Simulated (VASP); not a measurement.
# Pt (Im-3m) in VASP: a series of runs, part 2 of 2

VASP 6.6.1.

### Step 4. Relaxation of cell and atoms, r2SCAN

This run uses another cell than the first one, of 15.57 Å³/atom.

POSCAR reads:

```
Pt
1.0
   -1.5730534482      1.5730534482      1.5730534482
    1.5730534482     -1.5730534482      1.5730534482
    1.5730534482      1.5730534482     -1.5730534482
Pt
1
Direct
    0.0000000000      0.0000000000      0.0000000000
```

INCAR.step1 reads:

```
SYSTEM = Pt
PREC = Accurate ; ENCUT = 600
ISMEAR = 0 ; SIGMA = 0.1
LREAL = .False. ; LASPH = .True.
NELM = 100 ; GGA = PE
ALGO = Normal ; EDIFF = 1E-4
LWAVE = .True. ; LCHARG = .False.
```

INCAR.step2 reads:

```
SYSTEM = Pt
PREC = Accurate ; ENCUT = 600
EDIFF = 1E-6 ; ISMEAR = 0
SIGMA = 0.1 ; LREAL = .False.
LASPH = .True. ; NELM = 100
ALGO = Normal ; ISIF = 3
LWAVE = .False. ; LCHARG = .False.
METAGGA = R2SCAN ; LMIXTAU = .True.
IBRION = 2 ; NSW = 100
EDIFFG = -0.01 ; ISTART = 1
```

KPOINTS reads:

```
regular mesh
0
Gamma
  24 24 24
  0 0 0
```

Potentials or basis: VASP PAW PBE potentials, release 64 (Pt).

On the command line:

```sh
$ cat potpaw_PBE.64/Pt/POTCAR > POTCAR
$ cp INCAR.step1 INCAR
$ mpirun -np 1 vasp_std > vasp.out
$ cp INCAR.step2 INCAR
$ mpirun -np 1 vasp_std > vasp.out
```

OUTCAR:

```text
SYSTEM = Pt
   PREC = Accurate
   ENCUT = 600
   EDIFF = 1E-6
   ISMEAR = 0
   LREAL = .False.
   LASPH = .True.
   NELM = 100
   ISIF = 3
   METAGGA = R2SCAN
   IBRION = 2
   NSW = 100
   EDIFFG = -0.01
   ISTART = 1

 ion  position               nearest neighbor table
   1  0.000  0.000  0.000-

  LATTYP: Found a body centered cubic cell.
 ALAT       =     3.1461068964

  Lattice vectors:

 A1 = (  -1.5730534482,   1.5730534482,   1.5730534482)
 A2 = (   1.5730534482,  -1.5730534482,   1.5730534482)
 A3 = (   1.5730534482,   1.5730534482,  -1.5730534482)

Analysis of symmetry for initial positions (statically):
=====================================================================
 Subroutine PRICEL returns:
 Original cell was already a primitive cell.

 Routine SETGRP: Setting up the symmetry group for a
 body centered cubic supercell.

 Subroutine GETGRP returns: Found 48 space group operations
 (whereof 48 operations were pure point group operations)
[... 170 lines left out ...]
  --------------------------------------------------------------------------------------
  -------------------------------------------------------------------------------------
  Total       -0.0778529     -0.0778529     -0.0778529     -0.0000000     -0.0000000      0.0000000
  in kB       -8.0111481     -8.0111481     -8.0111481     -0.0000000     -0.0000000      0.0000000
  external PRESSURE =      -8.0111481 kB  Pullay stress =       0.0000000 kB
[... 57 lines left out ...]
--------------------------------------- Ionic step        3  -------------------------------------------

 number of electron      10.0000001 magnetization

 Free energy of the ion-electron system (eV)
  ---------------------------------------------------
  ext. energy  EPLUGINS =         0.00000000
  ---------------------------------------------------
  free energy    TOTEN  =       -51.40748367 eV

  energy without entropy =      -51.40202204  energy(sigma->0) =      -51.40475286

 E-fermi :  10.3050     XC(G=0): -14.4014

 val. band max:       10.3047209599   @ k =  -0.2500   0.2917   0.2083
 cond. band min:      10.3108180809   @ k =   0.2917   0.0833   0.0000
 fundamental gap:      0.0060971210
 Fermi energy:        10.3049849113

 k-point     1 :       0.0000    0.0000    0.0000
  band No.  band energies     occupation
      1       0.3500      2.00000
      2       6.5709      2.00000
      3       6.5709      2.00000
      4       6.5709      2.00000
      5       9.1392      2.00000
      6       9.1392      2.00000
      7      28.3653      0.00000
      8      28.3653      0.00000
      9      28.3653      0.00000
[... 265 lines left out ...]
 k-point    24 :       0.4583    0.0417    0.0000
  band No.  band energies     occupation
      1       3.3797      2.00000
      2       5.0823      2.00000
      3       8.9424      2.00000
      4       9.2934      2.00000
      5      10.3883      0.23852
      6      11.7898      0.00000
      7      17.1563      0.00000
      8      24.4102      0.00000
      9      26.9292      0.00000

 [... further k-points ...]
[... 5 lines left out ...]
  --------------------------------------------------------------------------------------
  -------------------------------------------------------------------------------------
  Total        0.0022307      0.0022307      0.0022307      0.0000000     -0.0000000      0.0000000
  in kB        0.2302840      0.2302840      0.2302840      0.0000000     -0.0000000      0.0000000
  external PRESSURE =       0.2302840 kB  Pullay stress =       0.0000000 kB
[... 16 lines left out ...]
  FREE ENERGIE OF THE ION-ELECTRON SYSTEM (eV)
  ---------------------------------------------------
  free  energy   TOTEN  =       -51.4074836695 eV

  energy  without entropy=      -51.4020220431  energy(sigma->0) =      -51.40475286

 reached required accuracy - stopping structural energy minimisation
```

Wall time 2.6 min (1 thread of Intel Xeon 6975P-C (Granite Rapids), shared host); peak memory 0.22 GiB.

Results:

* Free energy: -51.4075 eV
* Relaxed volume: 15.52 Å³/atom
* Relaxed cell: a = 2.722 Å, b = 2.722 Å, c = 2.722 Å, α = 109.47°, β = 109.47°, γ = 109.47°
* Space group after relaxing (to 0.1 Å): Im-3m (No. 229)
* Energy gained by relaxing: 0.1 meV/atom
* Ionic steps: 3
* Pressure after relaxing: 0.0 GPa
* Band gap on the k mesh: zero (bands 5 and 6 overlap by 2.40 eV)

Step by step:
| step | energy change (eV) | largest force (eV/Å) | pressure (GPa) | volume (Å³) |
| --- | --- | --- | --- | --- |
| 1 | 0.0000 | 0.0000 | -0.80 | 15.57 |
| 2 | 0.0007 | 0.0000 | 2.15 | 15.40 |
| 3 | -0.0001 | 0.0000 | 0.02 | 15.52 |

Final structure:
```
CELL_PARAMETERS angstrom
-1.57135 1.57135 1.57135
1.57135 -1.57135 1.57135
1.57135 1.57135 -1.57135
ATOMIC_POSITIONS crystal
Pt 0.00000 0.00000 0.00000
```

Levels at points of the mesh, in eV from the Fermi level:
| k point | band 1 | band 2 | band 3 | band 4 | band 5 | band 6 | band 7 | band 8 | band 9 |
| --- | --- | --- | --- | --- | --- | --- | --- | --- | --- |
| (0.00, 0.00, 0.00) | -9.95 | -3.73 | -3.73 | -3.73 | -1.17 | -1.17 | 18.06 | 18.06 | 18.06 |
| (0.50, 0.00, 0.00) | -6.98 | -5.24 | -1.34 | -0.84 | 0.37 | 1.11 | 6.75 | 14.05 | 16.75 |
| (0.50, 0.50, 0.50) | -6.52 | -6.52 | 0.55 | 0.55 | 0.55 | 8.13 | 8.13 | 8.13 | 13.70 |

Caveat: the PAW data sets were made with another functional, which shifts forces and pressure a little; spin-orbit coupling is left out, which moves the levels of the heavy elements.

### Step 5. Overview

```csv
task,cell,k mesh,cutoff (eV),gap on the mesh (eV),pressure (GPa)
single point,"a = 2.744 Å, angles 109.5°, 1 atom",8 × 8 × 8,520,none,-4.5
single point,"a = 2.719 Å, angles 109.5°, 1 atom",24 × 24 × 24,520,none,0.6
relaxation of cell and atoms,"relaxed from a = 2.725 Å, angles 109.5°, 1 atom",24 × 24 × 24,600,none,0.0
```

Alike in all rows: level r2SCAN; potentials or basis VASP PAW PBE potentials, release 64 (Pt); no spin polarisation; smearing gaussian 0.1 eV.

Caveats: the PAW data sets were made with another functional, which shifts forces and pressure a little; spin-orbit coupling is left out, which moves the levels of the heavy elements; the cell stands under tension (at least some runs).

Total energies depend on the potentials used, so only differences within one code and one set of settings carry meaning.
